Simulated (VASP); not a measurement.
# ZnSe4 (C2) in VASP: a series of runs

ZnSe4 is run at these levels: PBE; tasks: single point.

Everything below comes from runs of VASP 6.6.1. Logs are shortened: lines on timing, memory, paths and dates and some standing lists are left out, and cuts for length are marked.

### 1 The cell of the first run

Symmetry: C2, No. 5, monoclinic system. Conventional cell: a = 6.750 Å, b = 4.891 Å, c = 8.283 Å, α = 90.00°, β = 107.04°, γ = 90.00°. Within 3.3 Å of Zn (site symmetry 2) lie 4 Se at 2.50 to 2.54 Å. Within 3.0 Å of Se (site symmetry 1) lie 2 Se at 2.30 to 2.48 Å. Se (site symmetry 1) has 1 Se at 2.48 Å and 2 Zn at 2.50 to 2.54 Å within 3.3 Å.

### 2 Single point, PBE

File INCAR:

```
ALGO = Normal
EDIFF = 1E-6
ENCUT = 500
GGA = PE
GGA_COMPAT = F
ISIF = 2
ISMEAR = 0
LASPH = T
LCHARG = F
LREAL = F
LWAVE = F
NBANDS = 26
NELM = 120
PREC = Accurate
SIGMA = 0.1
```

File KPOINTS:

```
k-points
0
Gamma
  4 4 2
```

File POSCAR:

```
ZnSe4
1.0
    3.3748473051     -2.4455528804      0.0042365388
    3.3748473051      2.4455528804      0.0042365388
   -2.4375638353      0.0000000000      7.9158805434
Zn Se
1 4
Direct
    0.9884979581      0.0115020419      0.0000000000
    0.6497625502      0.6740267656      0.5971592687
    0.3259732344      0.3502374498      0.4028407313
    0.5938742896      0.9461080322      0.1681863128
    0.0538919678      0.4061257104      0.8318136872
```

Potentials or basis: VASP PAW PBE potentials, release 64 (Zn, Se).

Launch:

```bash
$ cat potpaw_PBE.64/Zn/POTCAR potpaw_PBE.64/Se/POTCAR > POTCAR
$ mpirun -np 1 vasp_std > vasp.out
```

OUTCAR:

```text
EDIFF = 1E-6
   ENCUT = 500
   GGA = PE
   ISIF = 2
   ISMEAR = 0
   LASPH = T
   LREAL = F
   NELM = 120
   PREC = Accurate

 ion  position               nearest neighbor table
   1  0.988  0.012  0.000-   4 2.50   5 2.50   4 2.54   5 2.54
   2  0.650  0.674  0.597-   3 2.30   5 2.48
   3  0.326  0.350  0.403-   2 2.30   4 2.48
   4  0.594  0.946  0.168-   3 2.48   1 2.50   1 2.54
   5  0.054  0.406  0.832-   2 2.48   1 2.50   1 2.54

  LATTYP: Found a base centered monoclinic cell.
 ALAT       =     6.7496999284
 B/A-ratio  =     0.7246404748
 C/A-ratio  =     1.2271190982
 COS(beta)  =    -0.2930963447

  Lattice vectors:

 A1 = (   3.3748473051,  -2.4455528804,   0.0042365388)
 A2 = (   3.3748473051,   2.4455528804,   0.0042365388)
 A3 = (  -2.4375638353,   0.0000000000,   7.9158805434)

Analysis of symmetry for initial positions (statically):
=====================================================================
 Subroutine PRICEL returns:
 Original cell was already a primitive cell.

 Routine SETGRP: Setting up the symmetry group for a
 base centered monoclinic supercell.

 Subroutine GETGRP returns: Found  2 space group operations
 (whereof  2 operations were pure point group operations)
 out of a pool of  4 trial point group operations.

The static configuration has the point symmetry C_2 .

Analysis of symmetry for dynamics (positions and initial velocities):
=====================================================================
 Subroutine PRICEL returns:
 Original cell was already a primitive cell.

 Routine SETGRP: Setting up the symmetry group for a
 base centered monoclinic supercell.

 Subroutine GETGRP returns: Found  2 space group operations
 (whereof  2 operations were pure point group operations)
 out of a pool of  4 trial point group operations.

The dynamic configuration has the point symmetry C_2 .

 Subroutine INISYM returns: Found  2 space group operations
 (whereof  2 operations are pure point group operations),
 and found     1 'primitive' translations

----------------------------------------------------------------------------------------

                                     Primitive cell

  volume of cell :     130.7159

  direct lattice vectors                    reciprocal lattice vectors
     3.374847305 -2.445552880  0.004236539     0.148097603 -0.204452745  0.045604195
     3.374847305  2.445552880  0.004236539     0.148097603  0.204452745  0.045604195
    -2.437563835  0.000000000  7.915880543    -0.000158522  0.000000000  0.126279520

  length of vectors
     4.167774127  4.167774127  8.282685689     0.256541551  0.256541551  0.126279619

  position of ions in fractional coordinates (direct lattice)
     0.988497958  0.011502042  0.000000000
     0.649762550  0.674026766  0.597159269
     0.325973234  0.350237450  0.402840731
     0.593874290  0.946108032  0.168186313
     0.053891968  0.406125710  0.831813687

  ion indices of the primitive-cell ions
   primitive index   ion index
                 1           1
                 2           2
                 3           3
                 4           4
                 5           5

----------------------------------------------------------------------------------------

 KPOINTS: k-points

Automatic generation of k-mesh.
 Grid dimensions read from file:
 generate k-points for:    4    4    2

 Generating k-lattice:

  Cartesian coordinates                     Fractional coordinates (reciprocal lattice)
     0.037024401 -0.051113186  0.011401049     0.250000000 -0.000000000 -0.000000000
     0.037024401  0.051113186  0.011401049    -0.000000000  0.250000000 -0.000000000
    -0.000079261  0.000000000  0.063139760     0.000000000  0.000000000  0.500000000

  Length of vectors
     0.064135388  0.064135388  0.063139810

  Shift w.r.t. Gamma in fractional coordinates (k-lattice)
     0.000000000  0.000000000  0.000000000

 Subroutine IBZKPT returns following result:
 ===========================================

 Found     14 irreducible k-points:

 Following reciprocal coordinates:
            Coordinates               Weight
  0.000000  0.000000  0.000000      1.000000
  0.250000  0.000000  0.000000      4.000000
  0.500000  0.000000  0.000000      2.000000
  0.250000  0.250000  0.000000      2.000000
  0.500000  0.250000  0.000000      4.000000
 -0.250000  0.250000  0.000000      2.000000
  0.500000  0.500000  0.000000      1.000000
  0.000000  0.000000  0.500000      1.000000
  0.250000  0.000000  0.500000      4.000000
  0.500000  0.000000  0.500000      2.000000
  0.250000  0.250000  0.500000      2.000000
  0.500000  0.250000  0.500000      4.000000
 -0.250000  0.250000  0.500000      2.000000
  0.500000  0.500000  0.500000      1.000000
   k-points           NKPTS =     14   k-points in BZ     NKDIM =     14   number of bands    NBANDS=     26
   number of dos      NEDOS =    301   number of ions     NIONS =      5
   total plane-waves  NPLWV =  54000
   dimension x,y,z NGX =    30 NGY =   30 NGZ =   60
   dimension x,y,z NGXF=    60 NGYF=   60 NGZF=  120
   ions per type =               1   4
   NGX,Y,Z   is equivalent  to a cutoff of  11.97, 11.97, 12.04 a.u.
   NGXF,Y,Z  is equivalent  to a cutoff of  23.93, 23.93, 24.09 a.u.
 SYSTEM =  unknown system
   PREC   = accura    normal or accurate (medium, high low for compatibility)
   ISTART =      0    job   : 0-new  1-cont  2-samecut
   ICHARG =      2    charge: 1-file 2-atom 10-const
   ISPIN  =      1    spin polarized calculation?
   LNONCOLLINEAR =      F non collinear calculations
   LSORBIT =      F    spin-orbit coupling
   LASPH  =      T    aspherical Exc in radial PAW
   ENCUT  =  500.0 eV  36.75 Ry    6.06 a.u.   7.60  7.60 15.10*2*pi/ulx,y,z
   NELM   =    120;   NELMIN=  2; NELMDL= -5     # of ELM steps
   EDIFF  = 0.1E-05   stopping-criterion for ELM
   LREAL  =      F    real-space projection
   EDIFFG = 0.1E-04   stopping-criterion for IOM
   NSW    =      0    number of steps for IOM
   IBRION =     -1    ionic relax: 0-MD 1-quasi-New 2-CG
   NFREE  =      0    steps in history (QN), initial steepest desc. (CG)
   ISIF   =      2    stress and relaxation
   ISYM   =      2    0-nonsym 1-usesym 2-fastsym
   POTIM  = 0.5000    time-step for ionic-motion
   TEBEG  =    0.0;   TEEND  =   0.0 temperature during run
   PSTRESS=    0.0 pullay stress
   NELECT =      36.0000    total number of electrons
   NUPDOWN=      -1.0000    fix difference up-down
   EMIN   =  10.00;   EMAX   =-10.00  energy-range for DOS
   EFERMI =   0.00;   METHOD = LEGACY
   ISMEAR =     0;   SIGMA  =   0.10  broadening in eV -4-tet -1-fermi 0-gaus
   EFERMI_NEDOS =   21; number of points for ismear=-14 and -15
   IALGO  =     38    algorithm
   IMIX   =      4    mixing-type and parameters
     AMIX     =   0.40;   BMIX     =  1.00
     AMIX_MAG =   1.60;   BMIX_MAG =  1.00
  volume/ion in A,a.u.               =      26.14       176.42
  Fermi-wavevector in a.u.,A,eV,Ry     =   1.065123  2.012790 15.435620  1.134486
  Thomas-Fermi vector in A             =   2.200664
   LORBIT       =      0    0 simple, 1 ext, 2 COOP (PROOUT), +10 PAW based schemes
   GGA     = PE    functional components
   LHFCALC =     F    Hartree Fock is set to
   AEXX    =    0.0000 exact exchange contribution
   IVDW    =     0    specifies the selected vdW correction
   LEPSILON=     F    determine dielectric tensor
   LRPA    =     F    only Hartree local field effects (RPA)
 non-spin polarized calculation
 Gauss-broadening in eV      SIGMA  =   0.10
  energy-cutoff  :      500.00
  volume of cell :      130.72
 maximum number of plane-waves:      3336
   NGX = 15   NGY = 15   NGZ = 31

 number of electron      36.0000010 magnetization

 Free energy of the ion-electron system (eV)
  ---------------------------------------------------
  ext. energy  EPLUGINS =         0.00000000
  ---------------------------------------------------
  free energy    TOTEN  =       -15.69831997 eV

  energy without entropy =      -15.69831997  energy(sigma->0) =      -15.69831997

 E-fermi :   2.4522     XC(G=0):  -8.9585

 val. band max:        2.0425578640   @ k =  -0.2500   0.2500   0.5000
 cond. band min:       2.8516237835   @ k =   0.0000   0.0000   0.5000
 fundamental gap:      0.8090659195
 Fermi energy:         2.4521845190

 k-point     1 :       0.0000    0.0000    0.0000
  band No.  band energies     occupation
      1     -13.1174      2.00000
      2     -11.1962      2.00000
      3     -10.6364      2.00000
      4      -8.1885      2.00000
      5      -4.8109      2.00000
      6      -4.6062      2.00000
[... 18 lines left out ...]
     25       8.3257      0.00000
     26       9.0175      0.00000

 k-point     2 :       0.2500    0.0000    0.0000
  band No.  band energies     occupation
      1     -12.9195      2.00000
      2     -11.2117      2.00000
      3     -10.4092      2.00000
      4      -8.4905      2.00000
      5      -4.7924      2.00000
      6      -4.6099      2.00000
[... 18 lines left out ...]
     25       8.6362      0.00000
     26       9.2993      0.00000

 k-point     3 :       0.5000    0.0000    0.0000
  band No.  band energies     occupation
      1     -12.6827      2.00000
      2     -11.2173      2.00000
      3     -10.2079      2.00000
      4      -8.7941      2.00000
      5      -4.7550      2.00000
      6      -4.6062      2.00000
[... 282 lines left out ...]
 k-point    13 :      -0.2500    0.2500    0.5000
  band No.  band energies     occupation
      1     -12.6869      2.00000
      2     -11.2524      2.00000
      3     -10.1250      2.00000
      4      -8.8458      2.00000
      5      -4.6843      2.00000
      6      -4.5953      2.00000
[... 18 lines left out ...]
     25       8.6795      0.00000
     26      10.0143      0.00000

 k-point    14 :       0.5000    0.5000    0.5000
  band No.  band energies     occupation
      1     -12.4333      2.00000
      2     -11.1198      2.00000
      3     -10.1654      2.00000
      4      -8.7814      2.00000
      5      -4.5787      2.00000
      6      -4.5674      2.00000
[... 18 lines left out ...]
     25       9.0181      0.00000
     26      10.3686      0.00000

------------------------ aborting loop because EDIFF is reached ----------------------------------------

  FORCE on cell =-STRESS in cart. coord.  units (eV):
  Direction    XX          YY          ZZ          XY          YZ          ZX
  --------------------------------------------------------------------------------------
  -------------------------------------------------------------------------------------
  Total        0.0779743     -0.0253424      0.0594138      0.0000000      0.0000000     -0.0270438
  in kB        0.9557265     -0.3106202      0.7282317      0.0000000      0.0000000     -0.3314745
  external PRESSURE =       0.4577794 kB  Pullay stress =       0.0000000 kB

 VOLUME and BASIS-vectors are now :
 -----------------------------------------------------------------------------
  energy-cutoff  :      500.00
  volume of cell :      130.72
      direct lattice vectors                 reciprocal lattice vectors
     3.374847305 -2.445552880  0.004236539     0.148097603 -0.204452745  0.045604195
     3.374847305  2.445552880  0.004236539     0.148097603  0.204452745  0.045604195
    -2.437563835  0.000000000  7.915880543    -0.000158522  0.000000000  0.126279520

 POSITION                                       TOTAL-FORCE (eV/Angst)
 -----------------------------------------------------------------------------------
      3.37485     -2.38930      0.00424        -0.000000      0.003695      0.000000
      3.01197      0.05934      4.73265         0.004683      0.020716      0.003384
      1.30016      0.05934      3.19170        -0.004683      0.020716     -0.003384
      4.78724      0.86141      1.33787        -0.020984     -0.022563     -0.012927
     -0.47511      0.86141      6.58649         0.020984     -0.022563      0.012927
 -----------------------------------------------------------------------------------
    total drift:                               -0.000000     -0.002211      0.000000

  FREE ENERGIE OF THE ION-ELECTRON SYSTEM (eV)
  ---------------------------------------------------
  free  energy   TOTEN  =       -15.6983199687 eV

  energy  without entropy=      -15.6983199683  energy(sigma->0) =      -15.69831997
```

Run time: 57 s. Hardware: 1 thread of Intel Xeon 8481C, shared host; peak memory 0.23 GiB.

Results:

```
Free energy            : -15.6983 eV
Pressure               : 0.0 GPa
Largest force          : 0.033 eV/Å
Band gap on the k mesh : 0.81 eV (least direct gap 1.14 eV)
```

Forces on the atoms (eV/Å):
```
Zn   0.000  0.004  0.000
Se   0.005  0.021  0.003
Se  -0.005  0.021 -0.003
Se  -0.021 -0.023 -0.013
Se   0.021 -0.023  0.013
```

Levels at points of the mesh, in eV from the valence-band top:
| k point | band 15 | band 16 | band 17 | band 18 | band 19 | band 20 | band 21 | band 22 |
| --- | --- | --- | --- | --- | --- | --- | --- | --- |
| (0.00, 0.00, 0.00) | -1.44 | -1.39 | -1.12 | -0.78 | 1.01 | 1.44 | 2.46 | 2.92 |
| (0.50, 0.00, 0.00) | -1.96 | -1.46 | -0.87 | -0.17 | 0.98 | 2.50 | 2.65 | 3.17 |
| (0.50, 0.50, 0.00) | -2.37 | -2.33 | -1.48 | -0.81 | 2.01 | 2.01 | 3.21 | 3.28 |
| (0.00, 0.00, 0.50) | -1.67 | -1.12 | -1.10 | -0.43 | 0.81 | 1.44 | 1.55 | 3.84 |
| (0.50, 0.00, 0.50) | -1.88 | -1.59 | -0.51 | -0.28 | 1.73 | 1.90 | 2.02 | 4.03 |
| (0.50, 0.50, 0.50) | -1.90 | -1.83 | -1.64 | -1.10 | 1.26 | 1.54 | 2.20 | 4.21 |

A k mesh can miss the band edges.

### 3 Single point, PBE (28.62 Å³/atom)

This run uses another cell than the first one, of 28.62 Å³/atom.

File INCAR:

```
SYSTEM = ZnSe4
  PREC = Accurate
  ENCUT = 500
  EDIFF = 1E-6
  ISMEAR = 0
  SIGMA = 0.02
  LREAL = .False.
  LASPH = .True.
  NELM = 120
  ALGO = Normal
  ISIF = 2
  LWAVE = .False.
  LCHARG = .False.
  GGA = PE
  NBANDS = 26
  GGA_COMPAT = .False.
```

File KPOINTS:

```
regular mesh
0
Gamma
  8 8 4
  0 0 0
```

File POSCAR:

```
ZnSe4
1.0
    3.4543323319     -2.5971745913      0.0171025938
    3.4543323319      2.5971745913      0.0171025938
   -2.4448442292      0.0000000000      7.9631672155
Zn Se
1 4
Direct
    0.9890352966      0.0109647034      0.0000000000
    0.6603547093      0.6550143307      0.5950899711
    0.3449856693      0.3396452907      0.4049100289
    0.5784746994      0.9608503748      0.1636746907
    0.0391496252      0.4215253006      0.8363253093
```

Potentials or basis: VASP PAW PBE potentials, release 64 (Zn, Se).

Launch:

```bash
$ cat potpaw_PBE.64/Zn/POTCAR potpaw_PBE.64/Se/POTCAR > POTCAR
$ mpirun -np 1 vasp_std > vasp.out
```

OUTCAR:

```text
SYSTEM = ZnSe4
   PREC = Accurate
   ENCUT = 500
   EDIFF = 1E-6
   ISMEAR = 0
   LREAL = .False.
   LASPH = .True.
   NELM = 120
   ISIF = 2
   GGA = PE

 ion  position               nearest neighbor table
   1  0.989  0.011  0.000-   4 2.55   5 2.55   4 2.57   5 2.57
   2  0.660  0.655  0.595-   3 2.29   5 2.50
   3  0.345  0.340  0.405-   2 2.29   4 2.50
   4  0.578  0.961  0.164-   3 2.50   1 2.55   1 2.57
   5  0.039  0.422  0.836-   2 2.50   1 2.55   1 2.57
[... 902 lines left out ...]
  --------------------------------------------------------------------------------------
  -------------------------------------------------------------------------------------
  Total       -1.3818107     -1.4149831     -1.3746580      0.0000000      0.0000000      0.0185223
  in kB      -15.4709995    -15.8424044    -15.3909168      0.0000000      0.0000000      0.2073793
  external PRESSURE =     -15.5681069 kB  Pullay stress =       0.0000000 kB

 VOLUME and BASIS-vectors are now :
 -----------------------------------------------------------------------------
  energy-cutoff  :      500.00
  volume of cell :      143.10
      direct lattice vectors                 reciprocal lattice vectors
     3.454332332 -2.597174591  0.017102594     0.144526082 -0.192516900  0.044372264
     3.454332332  2.597174591  0.017102594     0.144526082  0.192516900  0.044372264
    -2.444844229  0.000000000  7.963167216    -0.000620801  0.000000000  0.125387576

 POSITION                                       TOTAL-FORCE (eV/Angst)
 -----------------------------------------------------------------------------------
      3.45433     -2.54022      0.01710         0.000000      0.003512     -0.000000
      3.08882     -0.01387      4.76130         0.020193      0.005359      0.010067
      1.37500     -0.01387      3.23608        -0.020193      0.005359     -0.010067
      4.91718      0.99310      1.32970        -0.004212     -0.007115      0.006128
     -0.45336      0.99310      6.66768         0.004212     -0.007115     -0.006128
 -----------------------------------------------------------------------------------
    total drift:                                0.000000     -0.000427     -0.000000

  FREE ENERGIE OF THE ION-ELECTRON SYSTEM (eV)
  ---------------------------------------------------
  free  energy   TOTEN  =       -15.6292658650 eV

  energy  without entropy=      -15.6292658650  energy(sigma->0) =      -15.62926586
```

Run time: 3.9 min. Hardware: 1 thread of Oxide Virtual Turin-like, shared host; peak memory 0.36 GiB.

What came out:

- Free energy: -15.6293 eV
- Pressure: -1.6 GPa
- Largest force: 0.023 eV/Å
- Band gap on the k mesh: 0.79 eV (least direct gap 1.04 eV)

Forces in eV/Å, atoms in the order of the input:
```
Zn   0.000  0.004  0.000
Se   0.020  0.005  0.010
Se  -0.020  0.005 -0.010
Se  -0.004 -0.007  0.006
Se   0.004 -0.007 -0.006
```

Levels at points of the mesh, in eV from the valence-band top:
```csv
k point,band 15,band 16,band 17,band 18,band 19,band 20,band 21,band 22
"(0.00, 0.00, 0.00)",-1.49,-1.43,-1.05,-0.65,1.01,1.51,2.63,2.69
"(0.50, 0.00, 0.00)",-1.75,-1.25,-0.87,-0.13,1.00,2.37,2.63,3.23
"(0.50, 0.50, 0.00)",-2.20,-2.19,-1.25,-0.38,1.95,2.04,3.37,3.56
"(0.00, 0.00, 0.50)",-1.55,-1.07,-0.93,-0.29,0.79,1.50,1.55,3.76
"(0.50, 0.00, 0.50)",-1.75,-1.53,-0.52,-0.17,1.69,1.82,2.09,4.18
"(0.50, 0.50, 0.50)",-1.80,-1.49,-1.25,-1.05,1.25,1.68,2.39,4.47
```

A k mesh can miss the band edges.
